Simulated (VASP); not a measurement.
# Te2Mo in VASP: settings compared, part 2 of 2

VASP 6.6.1. The steps go on from the part before.

## Step 4: Single point, r2SCAN

The input, POSCAR:

```
Te2Mo
1.0
    3.5613615028      0.0000000000      0.0000000000
   -1.7806807514      3.0842295335      0.0000000000
    0.0000000000      0.0000000000     31.5341825584
Mo Te
1 2
Direct
    0.3333333333      0.6666666667      0.2854045759
    0.6666666667      0.3333333333      0.3421377286
    0.6666666667      0.3333333333      0.2286714232
```

The input, INCAR.step1:

```
PREC     = Accurate       # precision mode
ENCUT    = 520            # plane-wave cutoff, eV
ISMEAR   = 0              # smearing method
SIGMA    = 0.01           # smearing width, eV
LREAL    = False          # projectors in reciprocal space
LASPH    = True           # aspherical terms in the spheres
NELM     = 100            # most SCF steps
LDIPOL   = True         
IDIPOL   = 3            
DIPOL    = 0.5 0.5 0.285
NBANDS   = 20             # bands
GGA      = PE             # functional
ALGO     = Normal         # electronic algorithm
EDIFF    = 1E-4           # SCF threshold, eV
LWAVE    = True           # write WAVECAR
LCHARG   = False          # write CHGCAR
```

The input, INCAR.step2:

```
PREC     = Accurate       # precision mode
ENCUT    = 520            # plane-wave cutoff, eV
EDIFF    = 1E-7           # SCF threshold, eV
ISMEAR   = 0              # smearing method
SIGMA    = 0.01           # smearing width, eV
LREAL    = False          # projectors in reciprocal space
LASPH    = True           # aspherical terms in the spheres
NELM     = 100            # most SCF steps
ALGO     = Normal         # electronic algorithm
ISIF     = 2              # what is computed and relaxed
LWAVE    = False          # write WAVECAR
LCHARG   = True           # write CHGCAR
LDIPOL   = True         
IDIPOL   = 3            
DIPOL    = 0.5 0.5 0.285
METAGGA  = R2SCAN         # meta-GGA
LMIXTAU  = True         
LELF     = True           # ELF
LVHAR    = True         
LVACPOTAV= True         
NBANDS   = 20             # bands
ISTART   = 1
```

The input, KPOINTS:

```
regular mesh
0
Gamma
  12 12 1
```

Potentials or basis: VASP PAW PBE potentials, release 64 (Mo_sv, Te).

Run with:

```bash
> cat potpaw_PBE.64/Mo_sv/POTCAR potpaw_PBE.64/Te/POTCAR > POTCAR
> cp INCAR.step1 INCAR
> mpirun -np 1 vasp_std > vasp.out
> cp INCAR.step2 INCAR
> mpirun -np 1 vasp_std > vasp.out
```

OUTCAR:

```text
PREC = Accurate
   ENCUT = 520
   EDIFF = 1E-7
   ISMEAR = 0
   LREAL = False
   LASPH = True
   NELM = 100
   ISIF = 2
   METAGGA = R2SCAN
   ISTART = 1

 ion  position               nearest neighbor table
   1  0.333  0.667  0.285-   2 2.73   3 2.73   2 2.73   3 2.73   2 2.73   3 2.73
   2  0.667  0.333  0.342-   1 2.73   1 2.73   1 2.73   3 3.58
   3  0.667  0.333  0.229-   1 2.73   1 2.73   1 2.73   2 3.58

  LATTYP: Found a hexagonal cell.
 ALAT       =     3.5613615028
 C/A-ratio  =     8.8545300817

  Lattice vectors:

 A1 = (   3.5613615028,   0.0000000000,   0.0000000000)
 A2 = (  -1.7806807514,   3.0842295335,   0.0000000000)
 A3 = (   0.0000000000,   0.0000000000,  31.5341825584)

Analysis of symmetry for initial positions (statically):
=====================================================================
 Subroutine PRICEL returns:
 Original cell was already a primitive cell.

 Routine SETGRP: Setting up the symmetry group for a
 hexagonal supercell.

 Subroutine GETGRP returns: Found 12 space group operations
 (whereof  6 operations were pure point group operations)
 out of a pool of 24 trial point group operations.

The static configuration has the point symmetry C_3v.
 The point group associated with its full space group is D_3h.

Analysis of symmetry for dynamics (positions and initial velocities):
=====================================================================
 Subroutine PRICEL returns:
 Original cell was already a primitive cell.

 Routine SETGRP: Setting up the symmetry group for a
 hexagonal supercell.

 Subroutine GETGRP returns: Found 12 space group operations
 (whereof  6 operations were pure point group operations)
 out of a pool of 24 trial point group operations.

The dynamic configuration has the point symmetry C_3v.
 The point group associated with its full space group is D_3h.

 Subroutine INISYM returns: Found 12 space group operations
 (whereof  6 operations are pure point group operations),
 and found     1 'primitive' translations

[... 115 lines left out ...]
   METAGGA = R2SCAN    functional components
   LHFCALC =     F    Hartree Fock is set to
   AEXX    =    0.0000 exact exchange contribution
   IVDW    =     0    specifies the selected vdW correction
   LEPSILON=     F    determine dielectric tensor
   LRPA    =     F    only Hartree local field effects (RPA)
 non-spin polarized calculation
 Gauss-broadening in eV      SIGMA  =   0.01
  energy-cutoff  :      520.00
  volume of cell :      346.37
 maximum number of plane-waves:      9441
 NGX is ok and might be reduce to    28
   NGX = 13   NGY = 13   NGZ =117

 dipolmoment           0.000000      0.000000      0.000002 electrons x Angstroem

 number of electron      26.0000001 magnetization

 dipolmoment           0.000000      0.000000     -0.000000 electrons x Angstroem

 Free energy of the ion-electron system (eV)
  ---------------------------------------------------
  ext. energy  EPLUGINS =         0.00000000
  ---------------------------------------------------
  free energy    TOTEN  =       -77.77078771 eV

  energy without entropy =      -77.77078771  energy(sigma->0) =      -77.77078771

 E-fermi :  -2.1506     XC(G=0):  -2.6614

 val. band max:       -2.2623645810   @ k =   0.3333   0.3333   0.0000
 cond. band min:      -1.1398622926   @ k =   0.3333   0.3333   0.0000
 fundamental gap:      1.1225022883
 Fermi energy:        -2.1506338252

 k-point     1 :       0.0000    0.0000    0.0000
  band No.  band energies     occupation
      1     -64.9003      2.00000
      2     -38.3197      2.00000
      3     -38.2308      2.00000
      4     -38.2308      2.00000
      5     -15.3666      2.00000
      6     -14.3047      2.00000
[... 426 lines left out ...]
     19       3.3307      0.00000
     20       5.6380      0.00000

------------------------ aborting loop because EDIFF is reached ----------------------------------------

 vacuum level on the upper side and lower side of the slab       (xc-potential included)        -0.008        -0.008

  FORCE on cell =-STRESS in cart. coord.  units (eV):
  Direction    XX          YY          ZZ          XY          YZ          ZX
  --------------------------------------------------------------------------------------
  -------------------------------------------------------------------------------------
  Total        0.0427226      0.0427226      0.0851584      0.0000000      0.0000000     -0.0000000
  in kB        0.1976167      0.1976167      0.3939069      0.0000000      0.0000000     -0.0000000
  external PRESSURE =       0.2630468 kB  Pullay stress =       0.0000000 kB

 VOLUME and BASIS-vectors are now :
 -----------------------------------------------------------------------------
  energy-cutoff  :      520.00
  volume of cell :      346.37
      direct lattice vectors                 reciprocal lattice vectors
     3.561361503  0.000000000  0.000000000     0.280791489  0.162115042  0.000000000
    -1.780680751  3.084229533  0.000000000     0.000000000  0.324230084  0.000000000
     0.000000000  0.000000000 31.534182558     0.000000000  0.000000000  0.031711620

 POSITION                                       TOTAL-FORCE (eV/Angst)
 -----------------------------------------------------------------------------------
     -0.00000      2.05615      9.00000        -0.000000      0.000000     -0.000000
      1.78068      1.02808     10.78903         0.000000     -0.000000      0.026203
      1.78068      1.02808      7.21097         0.000000     -0.000000     -0.026203
 -----------------------------------------------------------------------------------
    total drift:                                0.000001     -0.000000     -0.000002

  FREE ENERGIE OF THE ION-ELECTRON SYSTEM (eV)
  ---------------------------------------------------
  free  energy   TOTEN  =       -77.7707877113 eV

  energy  without entropy=      -77.7707877113  energy(sigma->0) =      -77.77078771

 vacuum level on the upper side and lower side of the slab         2.802         2.802
```

OSZICAR.step1:

```text
N       E                     dE             d eps       ncg     rms          rms(c)
DAV:   1     0.131244446490E+03    0.13124E+03   -0.11697E+04  1064   0.925E+02
DAV:   2    -0.734757444029E+01   -0.13859E+03   -0.13549E+03  1072   0.184E+02
DAV:   3    -0.184746342630E+02   -0.11127E+02   -0.11027E+02  1088   0.456E+01
DAV:   4    -0.186858370264E+02   -0.21120E+00   -0.21083E+00  1052   0.660E+00
DAV:   5    -0.186886531582E+02   -0.28161E-02   -0.28160E-02  1064   0.852E-01    0.147E+01
DAV:   6    -0.183167769901E+02    0.37188E+00   -0.48845E+00   792   0.119E+01    0.625E+00
DAV:   7    -0.183066420853E+02    0.10135E-01   -0.50197E+00   816   0.103E+01    0.466E+00
DAV:   8    -0.180232798710E+02    0.28336E+00   -0.13136E+00   828   0.573E+00    0.129E+00
DAV:   9    -0.180257843428E+02   -0.25045E-02   -0.10407E-01   960   0.169E+00    0.829E-01
DAV:  10    -0.180199390298E+02    0.58453E-02   -0.25766E-02   880   0.894E-01    0.220E-01
DAV:  11    -0.180196521006E+02    0.28693E-03   -0.10283E-03   988   0.182E-01    0.874E-02
DAV:  12    -0.180196501270E+02    0.19737E-05   -0.29448E-04   744   0.851E-02
   1 F= -.18019650E+02 E0= -.18019650E+02  d E =-.236451E-70
```

Run time: 9.1 min. Hardware: 1 thread of Intel Xeon 6975P-C (Granite Rapids), shared host; peak memory 0.55 GiB.

What came out:

| Quantity | Value |
| --- | --- |
| Free energy | -77.7708 eV |
| Largest force | 0.026 eV/Å |
| Band gap on the k mesh | 1.12 eV, direct |
| Ionisation potential of the upper face | 5.06 eV |

Forces in eV/Å, atoms in the order of the input:
```
Mo   0.000  0.000  0.000
Te   0.000  0.000  0.026
Te   0.000  0.000 -0.026
```

Caveat: the PAW data sets were made with another functional, which shifts forces and pressure a little; spin-orbit coupling is left out, which moves the levels of the heavy elements.

## Step 5: The runs side by side

```csv
level,potentials or basis,smearing,gap on the mesh (eV),largest force (eV/Å)
PBE,"VASP PAW PBE potentials, release 64 (Mo_sv, Te)",fermi-dirac 0.02 eV,1.05,0.24
LDA,"VASP PAW LDA potentials, release 64 (Mo_sv, Te)",gaussian 0.01 eV,1.04,0.36
r2SCAN,"VASP PAW PBE potentials, release 64 (Mo_sv, Te)",gaussian 0.01 eV,1.12,0.03
```

Alike in all rows: task single point; no spin polarisation; cell as given; k mesh 12 × 12 × 1; cutoff (eV) 520.

Caveats: spin-orbit coupling is left out, which moves the levels of the heavy elements; the PAW data sets were made with another functional, which shifts forces and pressure a little (some runs).

Absolute energies hang on the potentials; compare differences alone.
